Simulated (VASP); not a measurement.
# FePt: single point with PBE

Crystal: FePt.

```xyz
2
Lattice="2.7235 0.0000 0.0000 0.0000 2.7235 0.0000 0.0000 0.0000 3.7200" Properties=species:S:1:pos:R:3 pbc="T T T"
Fe    0.0000    0.0000    0.0000
Pt    1.3618    1.3618    1.8600
```

```json
{
 "Program": "VASP 6.6.1",
 "Task": "single point",
 "Functional": "PBE",
 "Potentials or basis": "VASP PAW PBE potentials, release 64 (Fe, Pt)",
 "Cutoff": "520 eV",
 "k mesh": "10 × 10 × 7",
 "Occupations": "fermi-dirac, width 0.05 eV",
 "Spin": "collinear spin, ferromagnetic start",
 "Starting moments": "[3.75, 0.77] μB",
 "Fixed moment": "4.2 μB"
}
```

```yaml
Pressure: 11.8 GPa
Net_moment: 4.20 μB per cell
Site_moments: Fe +3.39; Pt +0.71 μB
Valence_electrons_inside_the_program's_atomic_spheres: Fe 6.94; Pt 9.46
```

Stress tensor (GPa, compression positive):
```
13.73  0.00  0.00
 0.00 13.73  0.00
 0.00  0.00  7.83
```

Run time: 62 s on 1 thread of Intel Xeon 8481C, with other jobs on the host, peak memory 0.2 GiB.

Caveat: the stress differs along the axes, from 8 to 14 GPa; the total moment is fixed, so each spin has its own Fermi level and the state may be an excited one.
